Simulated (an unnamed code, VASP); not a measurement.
One calculation of Rb, two programs

```
Rb
1.0
     0.00000    3.62920    3.62920
     3.62920    0.00000    3.62920
     3.62920    3.62920    0.00000
Rb
1
Cartesian
  0.0000 0.0000 0.0000
```

Alike in both runs: task single point; functional r2SCAN; k mesh 9 × 9 × 9; occupations fermi-dirac, width 0.1 eV; no spin polarisation.

|  | VASP | unnamed code |
| --- | --- | --- |
| version | VASP 6.6.1 | unnamed code |
| potentials or method | VASP PAW PBE potentials, release 64 (Rb_sv) | plane waves (500 eV) with PAW, scalar-relativistic |
| plane-wave cutoff (eV) | 550 | 500 |
| valence electrons in the cell | 9 | 9 |

```csv
,VASP,unnamed code,unnamed code less VASP
pressure (GPa),0.0,0.0,-0.01
```

VASP's potentials were made for PBE, not for r2SCAN.

Cost of the runs:

|  | VASP | unnamed code |
| --- | --- | --- |
| wall time | not given | 10 s |
| run on | 1 core | 1 thread |
| processor | Intel Xeon Platinum 8375C (Ice Lake) | Intel Xeon Platinum 8259CL (Skylake/Cascade Lake) |
| launch command | `mpirun -np 1 vasp_std > vasp.out` | `dft run input.yaml --threads 1 --pin off --max-ram 3584MiB --backend cpu --events-out ev --progress --plain --runs-dir out` |

Each run was timed once on a shared host, so it is rough. A run may also have computed things that aren't shown. The unnamed code was a development build.
